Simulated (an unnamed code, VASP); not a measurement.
## Pb in VASP and in the unnamed code

```
Pb
1.0
    -1.99882    1.99882    1.99882
     1.99882   -1.99882    1.99882
     1.99882    1.99882   -1.99882
Pb
1
Direct
  0.00000 0.00000 0.00000
```

Alike in both runs: task single point; functional r2SCAN; k mesh 14 × 14 × 14; occupations gaussian, width 0.05 eV; no spin polarisation.

|  | VASP | unnamed code |
| --- | --- | --- |
| version | VASP 6.6.1 | unnamed code |
| potentials or method | VASP PAW PBE potentials, release 64 (Pb_d) | scalar-relativistic, plane waves, PAW |
| plane-wave cutoff (eV) | 550 | 500 |
| valence electrons in the cell | 14 | 14 |

|  | VASP | unnamed code | unnamed code less VASP |
| --- | --- | --- | --- |
| gap on the k mesh at the Fermi level (eV) | none | none | - |
| pressure (GPa) | -1.3 | -1.3 | -0.01 |

VASP's potentials were made for PBE, not for r2SCAN. A gap of «none» marks a metal or a gap that the smearing closes. The functional is the same, so the differences come from potentials, cutoffs and numerics.

Spin-orbit coupling is off throughout.
